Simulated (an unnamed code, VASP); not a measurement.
## Mg in VASP and in the unnamed code

INCAR

```
PREC = Accurate
ENCUT = 520
EDIFF = 1E-7
ISMEAR = 0
SIGMA = 0.1
LREAL = F
LASPH = T
NELM = 100
ALGO = Fast
ISIF = 2
LWAVE = F
LCHARG = F
GGA = PS
NBANDS = 7
```

KPOINTS

```
regular mesh
0
Gamma
  14 14 12
```

The input POSCAR:

```
Mg
1.0
    2.9576926986      0.0045754497     -0.0305029980
   -1.4748838937      2.5298535331      0.0126362783
   -0.0304483757     -0.0030143892      2.9748367543
Mg
1
Direct
    0.0000000000      0.0000000000      0.0000000000
```

Input for the unnamed code:

```yaml
crystal:
  lattice:
    - [2.9576926986, 0.0045754497, -0.030502998]
    - [-1.4748838937, 2.5298535331, 0.0126362783]
    - [-0.0304483757, -0.0030143892, 2.9748367543]
  atoms:
    - { symbol: Mg, position: [0.0, 0.0, 0.0] }
basis:
  ecutwfc: 420
kpoints:
  mp_grid: { grid: [14, 14, 12] }
hamiltonian:
  xc: pbesol
scf:
  occupations: { method: gaussian, width: 0.1 }
output:
  forces: true
  stress: true
  eigenvalues: true
  write_density: true
  write_potential: true
  elf: true
  volumetric_format: npy
```

Alike in both runs: task single point; functional PBEsol; k mesh 14 × 14 × 12; occupations gaussian, width 0.1 eV; no spin polarisation.

```csv
,VASP,unnamed code
version,VASP 6.6.1,unnamed code
potentials or method,"VASP PAW PBE potentials, release 64 (Mg)","scalar-relativistic, plane waves, PAW"
plane-wave cutoff (eV),520,420
valence electrons in the cell,2,10
```

VASP gave:

```
gap on the k mesh at the Fermi level (eV)                     : none
pressure (GPa)                                                : 4.4
traceless stress, the component that is largest in VASP (GPa) : -2.10
```

Q: Estimate the unnamed code's values.

A: gap on the k mesh at the Fermi level (eV): none; pressure (GPa): 4.4; traceless stress, the component that is largest in VASP (GPa): -2.06.

VASP's potentials were made for PBE, not for PBEsol. A gap of «none» marks a metal or a gap that the smearing closes. VASP's potentials hold 2 valence electrons a cell and the unnamed code's 10, so a difference there can come from the potentials and not from the codes.

Cost of the runs:

- unnamed code: 30 s of wall time on 1 thread (processor not recorded), started by `dft run input.yaml --threads 1 --pin off --max-ram 1331MiB --backend cpu --events-out ev --progress --plain --runs-dir out`.

Each run was timed once on a shared host, so it is rough. A time includes anything else that the run computed. The unnamed code was a development build.
